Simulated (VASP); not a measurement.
# FePb (Pm-3m) in VASP: notebook, part 2 of 2

VASP 6.6.1. The steps go on from the part before.

## 4. Single point, r2SCAN

This run uses another cell than the first one, of 19.63 Å³/atom.

POSCAR

```
FePb
1.0
    3.3986417989      0.0000000000      0.0000000000
    0.0000000000      3.3986417989      0.0000000000
    0.0000000000      0.0000000000      3.3986417989
Fe Pb
1 1
Direct
    0.0000000000      0.0000000000      0.0000000000
    0.5000000000      0.5000000000      0.5000000000
```

INCAR.step1

```
PREC = Accurate
ENCUT = 520
ISMEAR = 0
SIGMA = 0.1
LREAL = F
LASPH = T
NELM = 100
NBANDS = 18
GGA = PE
ALGO = Normal
EDIFF = 1E-4
LWAVE = T
LCHARG = F
```

INCAR.step2

```
PREC = Accurate
ENCUT = 520
EDIFF = 1E-7
ISMEAR = 0
SIGMA = 0.1
LREAL = F
LASPH = T
NELM = 100
ALGO = Normal
ISIF = 2
LWAVE = F
LCHARG = F
METAGGA = R2SCAN
LMIXTAU = T
NBANDS = 18
ISTART = 1
```

KPOINTS

```
Automatic mesh
0
Gamma
  12 12 12
```

Started as:

```console
$ cat potpaw_PBE.64/Fe/POTCAR potpaw_PBE.64/Pb_d/POTCAR > POTCAR
$ cp INCAR.step1 INCAR
$ mpirun -np 1 vasp_std > vasp.out
$ cp INCAR.step2 INCAR
$ mpirun -np 1 vasp_std > vasp.out
```

Run time: 2.8 min. Hardware: 1 thread of Intel Xeon Platinum 8488C (Sapphire Rapids), shared host; peak memory 0.21 GiB.

Results (log left out):

| Property | Result |
| --- | --- |
| Free energy | -68.0758 eV |
| Pressure | -13.1 GPa |
| Band gap on the k mesh | zero (bands 11 and 12 overlap by 0.52 eV) |

Levels at points of the mesh, in eV from the Fermi level:
| k point | band 7 | band 8 | band 9 | band 10 | band 11 | band 12 | band 13 | band 14 | band 15 | band 16 |
| --- | --- | --- | --- | --- | --- | --- | --- | --- | --- | --- |
| (0.00, 0.00, 0.00) | -1.19 | -1.19 | -0.36 | -0.36 | -0.36 | 2.76 | 2.76 | 2.76 | 5.31 | 9.05 |
| (0.50, 0.00, 0.00) | -6.00 | -1.17 | -1.17 | -1.15 | -0.41 | 0.32 | 6.84 | 6.84 | 7.98 | 9.67 |
| (0.50, 0.50, 0.00) | -3.35 | -3.35 | -1.35 | -0.63 | -0.63 | 0.23 | 0.33 | 1.95 | 7.63 | 10.53 |
| (0.50, 0.50, 0.50) | -3.19 | -3.19 | -3.19 | 0.25 | 0.25 | 2.74 | 2.74 | 2.74 | 3.08 | 3.08 |

Caveat: the cell stands under tension; the PAW data sets were made with another functional, which shifts forces and pressure a little; spin-orbit coupling is left out, which moves the levels of the heavy elements; the run has no spin polarisation. Spin polarisation is off, so any magnetic state and its effect on volume and gap are missing.

## 5. Relaxation of cell and atoms, PBE

This run uses another cell than the first one, of 19.63 Å³/atom.

INCAR

```
PREC = Accurate
ENCUT = 600
EDIFF = 1E-6
ISMEAR = 0
SIGMA = 0.1
LREAL = False
LASPH = True
NELM = 100
ALGO = Fast
ISIF = 3
LWAVE = False
LCHARG = False
GGA = PE
IBRION = 2
NSW = 80
EDIFFG = -0.01
```

KPOINTS is that of step 4.

POSCAR is that of step 4.

Potentials or basis: VASP PAW PBE potentials, release 64 (Fe, Pb_d).

Started as:

```console
$ cat potpaw_PBE.64/Fe/POTCAR potpaw_PBE.64/Pb_d/POTCAR > POTCAR
$ mpirun -np 1 vasp_std > vasp.out
```

OUTCAR:

```text
PREC = Accurate
   ENCUT = 600
   EDIFF = 1E-6
   ISMEAR = 0
   LREAL = False
   LASPH = True
   NELM = 100
   ISIF = 3
   GGA = PE
   IBRION = 2
   NSW = 80
   EDIFFG = -0.01

 ion  position               nearest neighbor table
   1  0.000  0.000  0.000-   2 2.94   2 2.94   2 2.94   2 2.94   2 2.94   2 2.94   2 2.94   2 2.94

   2  0.500  0.500  0.500-   1 2.94   1 2.94   1 2.94   1 2.94   1 2.94   1 2.94   1 2.94   1 2.94

  LATTYP: Found a simple cubic cell.
 ALAT       =     3.3986417989

  Lattice vectors:

 A1 = (   3.3986417989,   0.0000000000,   0.0000000000)
 A2 = (   0.0000000000,   3.3986417989,   0.0000000000)
 A3 = (   0.0000000000,   0.0000000000,   3.3986417989)

Analysis of symmetry for initial positions (statically):
=====================================================================
 Subroutine PRICEL returns:
 Original cell was already a primitive cell.

 Routine SETGRP: Setting up the symmetry group for a
 simple cubic supercell.

 Subroutine GETGRP returns: Found 48 space group operations
 (whereof 48 operations were pure point group operations)
 out of a pool of 48 trial point group operations.

The static configuration has the point symmetry O_h .

[... 171 lines left out ...]
  Total       -2.4315866     -2.4315866     -2.4315866     -0.0000000      0.0000000      0.0000000
  in kB      -99.2394006    -99.2394006    -99.2394006     -0.0000000      0.0000000      0.0000000
  external PRESSURE =     -99.2394006 kB  Pullay stress =       0.0000000 kB
[... 59 lines left out ...]
--------------------------------------- Ionic step        3  -------------------------------------------

 number of electron      22.0000000 magnetization

 Free energy of the ion-electron system (eV)
  ---------------------------------------------------
  ext. energy  EPLUGINS =         0.00000000
  ---------------------------------------------------
  free energy    TOTEN  =       -10.11031452 eV

  energy without entropy =      -10.10530786  energy(sigma->0) =      -10.10781119

 E-fermi :   8.8765     XC(G=0): -12.0968

 val. band max:        8.8748873998   @ k =   0.3333   0.3333   0.3333
 cond. band min:       8.9108410584   @ k =   0.5000   0.4167   0.4167
 fundamental gap:      0.0359536586
 Fermi energy:         8.8764930444

 k-point     1 :       0.0000    0.0000    0.0000
  band No.  band energies     occupation
      1      -8.3921      2.00000
      2      -8.3921      2.00000
      3      -7.8615      2.00000
      4      -7.8615      2.00000
      5      -7.8615      2.00000
      6      -3.6621      2.00000
      7       7.3571      2.00000
      8       7.3571      2.00000
      9       8.6181      1.99974
     10       8.6181      1.99974
     11       8.6181      1.99974
     12      11.7526      0.00000
     13      11.7526      0.00000
     14      11.7526      0.00000
[... 401 lines left out ...]
      2      -8.1952      2.00000
      3      -8.0057      2.00000
      4      -7.9731      2.00000
      5      -7.7648      2.00000
      6      -0.0115      2.00000
      7       4.6445      2.00000
      8       6.1792      2.00000
      9       7.6553      2.00000
     10       8.1390      2.00000
     11       8.3684      2.00000
     12       9.0788      0.00423
     13      10.0534      0.00000
     14      12.6905      0.00000
     15      16.6742      0.00000

 [... further k-points ...]
[... 5 lines left out ...]
  --------------------------------------------------------------------------------------
  -------------------------------------------------------------------------------------
  Total        0.0040300      0.0040300      0.0040300     -0.0000000     -0.0000000     -0.0000000
  in kB        0.1861817      0.1861817      0.1861817     -0.0000000     -0.0000000     -0.0000000
  external PRESSURE =       0.1861817 kB  Pullay stress =       0.0000000 kB
[... 17 lines left out ...]
  FREE ENERGIE OF THE ION-ELECTRON SYSTEM (eV)
  ---------------------------------------------------
  free  energy   TOTEN  =       -10.1103145239 eV

  energy  without entropy=      -10.1053078580  energy(sigma->0) =      -10.10781119

 reached required accuracy - stopping structural energy minimisation
```

OSZICAR:

```text
N       E                     dE             d eps       ncg     rms          rms(c)
DAV:   1     0.193681092181E+03    0.19368E+03   -0.12281E+04  2520   0.206E+03
DAV:   2    -0.685090088428E+00   -0.19437E+03   -0.19102E+03  2520   0.406E+02
DAV:   3    -0.106019908963E+02   -0.99169E+01   -0.98426E+01  3318   0.115E+02
[... 35 lines left out ...]
RMM:   6    -0.101101714776E+02   -0.20892E-03   -0.91234E-03  3200   0.112E+00    0.864E-02
RMM:   7    -0.101103046634E+02   -0.13319E-03   -0.16978E-03  3039   0.488E-01    0.673E-02
RMM:   8    -0.101103065881E+02   -0.19247E-05   -0.39199E-04  2895   0.259E-01    0.123E-02
RMM:   9    -0.101103128231E+02   -0.62351E-05   -0.12444E-04  3426   0.106E-01    0.484E-03
RMM:  10    -0.101103150778E+02   -0.22547E-05   -0.12580E-05  2684   0.409E-02    0.365E-03
RMM:  11    -0.101103145239E+02    0.55396E-06   -0.37790E-06  1917   0.249E-02
   3 F= -.10110315E+02 E0= -.10107811E+02  d E =-.162501E+00
```

Run time: 2.1 min. Hardware: 1 thread of Intel Xeon Platinum 8488C (Sapphire Rapids), shared host; peak memory 0.22 GiB.

What came out:

```yaml
Free_energy: -10.1103 eV
Relaxed_volume: 17.34 Å³/atom
Relaxed_cell: a = 3.261 Å, b = 3.261 Å, c = 3.261 Å, α = 90.00°, β = 90.00°, γ = 90.00°
Space_group_after_relaxing_to_0.1_Å: Pm-3m (No. 221)
Energy_gained_by_relaxing: 81.3 meV/atom
Ionic_steps: 3
Pressure_after_relaxing: 0.0 GPa
Band_gap_on_the_k_mesh: zero (bands 11 and 12 overlap by 0.22 eV)
```

The path:
| step | energy change (eV) | largest force (eV/Å) | pressure (GPa) | volume (Å³) |
| --- | --- | --- | --- | --- |
| 1 | 0.0000 | 0.0000 | -9.92 | 39.26 |
| 2 | -0.1206 | 0.0000 | 7.34 | 32.75 |
| 3 | -0.1625 | 0.0000 | 0.02 | 34.68 |

Final structure:
```
CELL_PARAMETERS angstrom
3.26106 0.00000 0.00000
0.00000 3.26106 0.00000
0.00000 0.00000 3.26106
ATOMIC_POSITIONS crystal
Fe 0.00000 0.00000 0.00000
Pb 0.50000 0.50000 0.50000
```

Levels at points of the mesh, in eV from the Fermi level:
```
           k point  band 7  band 8  band 9  band 10  band 11  band 12  band 13  band 14  band 15
(0.00, 0.00, 0.00)   -1.52   -1.52   -0.26    -0.26    -0.26     2.88     2.88     2.88     6.25
(0.50, 0.00, 0.00)   -6.40   -1.53   -1.24    -1.24    -0.34     0.22     7.54     7.54     8.68
(0.50, 0.50, 0.00)   -3.60   -3.60   -1.59    -0.56    -0.56     0.10     0.70     2.15     8.35
(0.50, 0.50, 0.50)   -3.51   -3.51   -3.51     0.13     0.13     3.14     3.20     3.20     3.20
```

Caveat: spin-orbit coupling is left out, which moves the levels of the heavy elements; the run has no spin polarisation. Spin polarisation is off, so any magnetic state and its effect on volume and gap are missing.

## 6. Single point, PBE, collinear spin, ferromagnetic start

This run uses another cell than the first one, of 19.63 Å³/atom.

INCAR

```
  PREC = Accurate
  ENCUT = 520
  EDIFF = 1E-6
  ISMEAR = 0
  SIGMA = 0.1
  LREAL = F
  LASPH = T
  NELM = 150
  ALGO = Normal
  ISIF = 2
  LWAVE = F
  LCHARG = T
  ISPIN = 2
  MAGMOM = 3 0
  LORBIT = 11
  LMAXMIX = 4
  GGA = PE
  LELF = T
  LVHAR = T
  NBANDS = 22
```

KPOINTS

```
regular mesh
0
Gamma
  12 12 12
```

POSCAR is that of step 5.

Potentials or basis: VASP PAW PBE potentials, release 64 (Fe, Pb_d).

Started as:

```console
$ cat potpaw_PBE.64/Fe/POTCAR potpaw_PBE.64/Pb_d/POTCAR > POTCAR
$ mpirun -np 1 vasp_std > vasp.out
```

Wall time 2 min (1 thread of Intel Xeon Platinum 8488C (Sapphire Rapids), shared host); peak memory 0.25 GiB.

It converged, with:

```yaml
Free_energy: -10.4363 eV
Pressure: -0.2 GPa
Net_moment: 2.56 μB per cell
Site_moments: Fe +2.67; Pb -0.06 μB
Valence_electrons_inside_the_program's_atomic_spheres: Fe 6.83; Pb 12.08
```

Levels at points of the mesh, in eV from the Fermi level:
Spin up:
| k point | band 8 | band 9 | band 10 | band 11 | band 12 | band 13 | band 14 | band 15 | band 16 | band 17 |
| --- | --- | --- | --- | --- | --- | --- | --- | --- | --- | --- |
| (0.00, 0.00, 0.00) | -2.86 | -2.12 | -2.12 | -2.12 | 2.40 | 2.40 | 2.40 | 4.28 | 8.24 | 8.24 |
| (0.50, 0.00, 0.00) | -2.85 | -2.69 | -2.69 | -2.16 | -1.63 | 6.20 | 6.20 | 7.16 | 8.65 | 8.65 |
| (0.50, 0.50, 0.00) | -3.35 | -2.80 | -2.32 | -2.32 | -1.80 | -1.35 | 0.73 | 7.22 | 9.68 | 9.68 |
| (0.50, 0.50, 0.50) | -3.99 | -3.99 | -1.79 | -1.79 | 1.66 | 1.66 | 1.66 | 2.58 | 2.58 | 2.58 |
Spin down:
```tsv
k point	band 7	band 8	band 9	band 10	band 11	band 12	band 13	band 14
(0.00, 0.00, 0.00)	-0.83	-0.83	0.46	0.46	0.46	2.44	2.44	2.44
(0.50, 0.00, 0.00)	-5.91	-0.77	-0.52	-0.52	0.41	0.80	6.61	6.61
(0.50, 0.50, 0.00)	-3.40	-3.40	-1.15	0.15	0.15	0.74	1.08	2.00
(0.50, 0.50, 0.50)	-2.92	-2.92	-2.92	0.77	0.77	2.73	2.73	2.73
```

Caveat: spin-orbit coupling is left out, which moves the levels of the heavy elements.

## 7. Overview

| task | level | spin | cell | cutoff (eV) | gap on the mesh (eV) | pressure (GPa) |
| --- | --- | --- | --- | --- | --- | --- |
| single point | PBE | off | a = 3.261 Å, 2 atoms | 520 | none | -0.1 |
| single point | PBE | off | a = 3.399 Å, 2 atoms | 520 | none | -10.0 |
| single point | r2SCAN | off | a = 3.399 Å, 2 atoms | 520 | none | -13.1 |
| relaxation of cell and atoms | PBE | off | relaxed from a = 3.399 Å, 2 atoms | 600 | none | 0.0 |
| single point | PBE | collinear, ferromagnetic start | a = 3.399 Å, 2 atoms | 520 | none | -0.2 |

Alike in all rows: potentials or basis VASP PAW PBE potentials, release 64 (Fe, Pb_d); k mesh 12 × 12 × 12; smearing gaussian 0.1 eV.

Caveats: spin-orbit coupling is left out, which moves the levels of the heavy elements; the cell stands under tension (at least some runs); the PAW data sets were made with another functional, which shifts forces and pressure a little (at least some runs).

Total energies depend on the potentials used, so only differences within one code and one set of settings carry meaning.
